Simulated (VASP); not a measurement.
# PtSe2 in VASP: single point with PBE

Aim: the single point of PtSe2 with PBE.

All numbers are computed with VASP 6.6.1; they aren't measurements. Logs are shortened: lines on timing, memory, paths and dates and some standing lists are left out, and cuts for length are marked.

### 1 The cell of the first run

The cell holds a slab with vacuum, 3 atoms: a = 3.670 Å, b = 3.670 Å, c = 23.780 Å, α = 90.00°, β = 90.00°, γ = 120.00°.

### 2 Single point, PBE

INCAR reads:

```
SYSTEM = PtSe2
PREC = Accurate
ENCUT = 400
EDIFF = 1E-6
ISMEAR = 0
SIGMA = 0.04
LREAL = .FALSE.
LASPH = .TRUE.
NELM = 120
ALGO = Normal
ISIF = 2
LWAVE = .FALSE.
LCHARG = .FALSE.
LDIPOL = .TRUE.
IDIPOL = 3
DIPOL = 0.5 0.5 0.626
GGA = PE
NBANDS = 18
GGA_COMPAT = .FALSE.
NELMDL = -8
```

KPOINTS reads:

```
Automatic mesh
0
G
  12 12 1
  0 0 0
```

POSCAR reads:

```
PtSe2
1.0
    3.6696755636      0.0000000000      0.0000000000
   -1.8348377818      3.1780322617      0.0000000000
    0.0000000000      0.0000000000     23.7800000000
Se Pt
2 1
Direct
    0.0000000000      0.0000000000      0.5704907060
    0.3333333333      0.6666666667      0.6824997774
    0.6666666667      0.3333333333      0.6264253821
```

Potentials or basis: VASP PAW PBE potentials, release 64 (Se, Pt).

Launch:

```
$ cat potpaw_PBE.64/Se/POTCAR potpaw_PBE.64/Pt/POTCAR > POTCAR
$ mpirun -np 1 vasp_std > vasp.out
```

OUTCAR:

```text
SYSTEM = PtSe2
   PREC = Accurate
   ENCUT = 400
   EDIFF = 1E-6
   ISMEAR = 0
   LREAL = .FALSE.
   LASPH = .TRUE.
   NELM = 120
   ISIF = 2
   GGA = PE
   NELMDL = -8

 ion  position               nearest neighbor table
   1  0.000  0.000  0.570-   3 2.50   3 2.50   3 2.50
   2  0.333  0.667  0.682-   3 2.50   3 2.50   3 2.50
   3  0.667  0.333  0.626-   1 2.50   1 2.50   1 2.50   2 2.50   2 2.50   2 2.50

  LATTYP: Found a hexagonal cell.
 ALAT       =     3.6696755636
 C/A-ratio  =     6.4801368916

  Lattice vectors:

 A1 = (   3.6696755636,   0.0000000000,   0.0000000000)
 A2 = (  -1.8348377818,   3.1780322617,   0.0000000000)
 A3 = (   0.0000000000,   0.0000000000,  23.7800000000)

Analysis of symmetry for initial positions (statically):
=====================================================================
 Subroutine PRICEL returns:
 Original cell was already a primitive cell.

 Routine SETGRP: Setting up the symmetry group for a
 hexagonal supercell.

 Subroutine GETGRP returns: Found  6 space group operations
 (whereof  6 operations were pure point group operations)
 out of a pool of 24 trial point group operations.

The static configuration has the point symmetry C_3v.

Analysis of symmetry for dynamics (positions and initial velocities):
=====================================================================
 Subroutine PRICEL returns:
 Original cell was already a primitive cell.

 Routine SETGRP: Setting up the symmetry group for a
 hexagonal supercell.

 Subroutine GETGRP returns: Found  6 space group operations
 (whereof  6 operations were pure point group operations)
 out of a pool of 24 trial point group operations.

The dynamic configuration has the point symmetry C_3v.

 Subroutine INISYM returns: Found  6 space group operations
 (whereof  6 operations are pure point group operations),
 and found     1 'primitive' translations

----------------------------------------------------------------------------------------

                                     Primitive cell

  volume of cell :     277.3306

  direct lattice vectors                    reciprocal lattice vectors
     3.669675564  0.000000000  0.000000000     0.272503654  0.157330058  0.000000000
    -1.834837782  3.178032262  0.000000000     0.000000000  0.314660116  0.000000000
     0.000000000  0.000000000 23.780000000     0.000000000  0.000000000  0.042052145

  length of vectors
[... 85 lines left out ...]
   ISYM   =      2    0-nonsym 1-usesym 2-fastsym
   POTIM  = 0.5000    time-step for ionic-motion
   TEBEG  =    0.0;   TEEND  =   0.0 temperature during run
   PSTRESS=    0.0 pullay stress
   NELECT =      22.0000    total number of electrons
   NUPDOWN=      -1.0000    fix difference up-down
   EMIN   =  10.00;   EMAX   =-10.00  energy-range for DOS
   EFERMI =   0.00;   METHOD = LEGACY
   ISMEAR =     0;   SIGMA  =   0.04  broadening in eV -4-tet -1-fermi 0-gaus
   EFERMI_NEDOS =   21; number of points for ismear=-14 and -15
   IALGO  =     38    algorithm
   IMIX   =      4    mixing-type and parameters
     AMIX     =   0.40;   BMIX     =  1.00
     AMIX_MAG =   1.60;   BMIX_MAG =  1.00
  volume/ion in A,a.u.               =      92.44       623.84
  Fermi-wavevector in a.u.,A,eV,Ry     =   0.703423  1.329276  6.732212  0.494804
  Thomas-Fermi vector in A             =   1.788390
   LORBIT       =      0    0 simple, 1 ext, 2 COOP (PROOUT), +10 PAW based schemes
   GGA     = PE    functional components
   LHFCALC =     F    Hartree Fock is set to
   AEXX    =    0.0000 exact exchange contribution
   IVDW    =     0    specifies the selected vdW correction
   LEPSILON=     F    determine dielectric tensor
   LRPA    =     F    only Hartree local field effects (RPA)
 non-spin polarized calculation
 Gauss-broadening in eV      SIGMA  =   0.04
  energy-cutoff  :      400.00
  volume of cell :      277.33
 maximum number of plane-waves:      5106
 NGX is ok and might be reduce to    24
   NGX = 11   NGY = 11   NGZ = 77

 dipolmoment           0.000000      0.000000     -0.000156 electrons x Angstroem

 number of electron      21.9999994 magnetization

 dipolmoment           0.000000      0.000000      0.000001 electrons x Angstroem

 Free energy of the ion-electron system (eV)
  ---------------------------------------------------
  ext. energy  EPLUGINS =         0.00000000
  ---------------------------------------------------
  free energy    TOTEN  =       -14.26005430 eV

  energy without entropy =      -14.26005430  energy(sigma->0) =      -14.26005430

 E-fermi :  -2.9513     XC(G=0):  -2.8804

 val. band max:       -3.1529380442   @ k =   0.0833   0.0000   0.0000
 cond. band min:      -1.7955872302   @ k =   0.2500  -0.0000   0.0000
 fundamental gap:      1.3573508139
 Fermi energy:        -2.9512849811

 k-point     1 :       0.0000    0.0000    0.0000
  band No.  band energies     occupation
      1     -17.3646      2.00000
      2     -15.5685      2.00000
      3      -8.4942      2.00000
      4      -8.3724      2.00000
      5      -8.3724      2.00000
      6      -6.1536      2.00000
[... 376 lines left out ...]
      5      -8.2284      2.00000
      6      -6.7502      2.00000
[... 10 lines left out ...]
     17       5.6126      0.00000
     18       5.9461      0.00000

------------------------ aborting loop because EDIFF is reached ----------------------------------------

 vacuum level on the upper side and lower side of the slab       (xc-potential included)        -0.007        -0.007

  FORCE on cell =-STRESS in cart. coord.  units (eV):
  Direction    XX          YY          ZZ          XY          YZ          ZX
  --------------------------------------------------------------------------------------
  -------------------------------------------------------------------------------------
  Total        1.9671506      1.9671506      0.6298791     -0.0000000     -0.0000000     -0.0000000
  in kB       11.3645010     11.3645010      3.6388984     -0.0000000     -0.0000000     -0.0000000
  external PRESSURE =       8.7893001 kB  Pullay stress =       0.0000000 kB

 VOLUME and BASIS-vectors are now :
 -----------------------------------------------------------------------------
  energy-cutoff  :      400.00
  volume of cell :      277.33
      direct lattice vectors                 reciprocal lattice vectors
     3.669675564  0.000000000  0.000000000     0.272503654  0.157330058  0.000000000
    -1.834837782  3.178032262  0.000000000     0.000000000  0.314660116  0.000000000
     0.000000000  0.000000000 23.780000000     0.000000000  0.000000000  0.042052145

 POSITION                                       TOTAL-FORCE (eV/Angst)
 -----------------------------------------------------------------------------------
      0.00000      0.00000     13.56627         0.000000     -0.000000     -0.260803
     -0.00000      2.11869     16.22984         0.000000      0.000000      0.232702
      1.83484      1.05934     14.89640        -0.000000      0.000000      0.028101
 -----------------------------------------------------------------------------------
    total drift:                               -0.000000     -0.000000     -0.000140

  FREE ENERGIE OF THE ION-ELECTRON SYSTEM (eV)
  ---------------------------------------------------
  free  energy   TOTEN  =       -14.2600542970 eV

  energy  without entropy=      -14.2600542970  energy(sigma->0) =      -14.26005430

 vacuum level on the upper side and lower side of the slab         2.428         2.428
```

OSZICAR:

```text
N       E                     dE             d eps       ncg     rms          rms(c)
DAV:   1     0.150801210713E+03    0.15080E+03   -0.64427E+03   684   0.723E+02
DAV:   2    -0.837460251887E-03   -0.15080E+03   -0.14258E+03  1034   0.153E+02
DAV:   3    -0.148609768728E+02   -0.14860E+02   -0.14746E+02   832   0.585E+01
DAV:   4    -0.151064725013E+02   -0.24550E+00   -0.24509E+00   924   0.859E+00
[... 20 lines left out ...]
DAV:  25    -0.142600453739E+02   -0.10292E-04   -0.87667E-07   712   0.406E-03    0.300E-03
DAV:  26    -0.142600505157E+02   -0.51418E-05   -0.11439E-07   704   0.156E-03    0.286E-03
DAV:  27    -0.142600528852E+02   -0.23695E-05   -0.15022E-07   664   0.175E-03    0.670E-04
DAV:  28    -0.142600540128E+02   -0.11276E-05   -0.57778E-08   708   0.108E-03    0.172E-03
DAV:  29    -0.142600542970E+02   -0.28417E-06   -0.32583E-08   710   0.921E-04
   1 F= -.14260054E+02 E0= -.14260054E+02  d E =-.944346E-14
```

It took 1.9 min on 1 thread of Intel Xeon 8481C, shared host; peak memory 0.3 GiB.

What came out:

```yaml
Free_energy: -14.2601 eV
Largest_force: 0.261 eV/Å
Band_gap_on_the_k_mesh: 1.36 eV (least direct gap 1.68 eV)
```

Forces on the atoms (eV/Å):
```
Se   0.000  0.000 -0.261
Se   0.000  0.000  0.233
Pt   0.000  0.000  0.028
```

Levels at points of the mesh, in eV from the valence-band top:
```csv
k point,band 7,band 8,band 9,band 10,band 11,band 12,band 13,band 14,band 15,band 16
"(0.00, 0.00, 0.00)",-3.00,-1.40,-0.79,-0.01,-0.01,2.99,2.99,4.50,5.14,5.58
"(0.50, 0.00, 0.00)",-2.44,-2.39,-2.02,-1.83,-1.59,2.43,2.70,4.64,6.10,7.52
```

Caveat: spin-orbit coupling is left out, which moves the levels of the heavy elements.
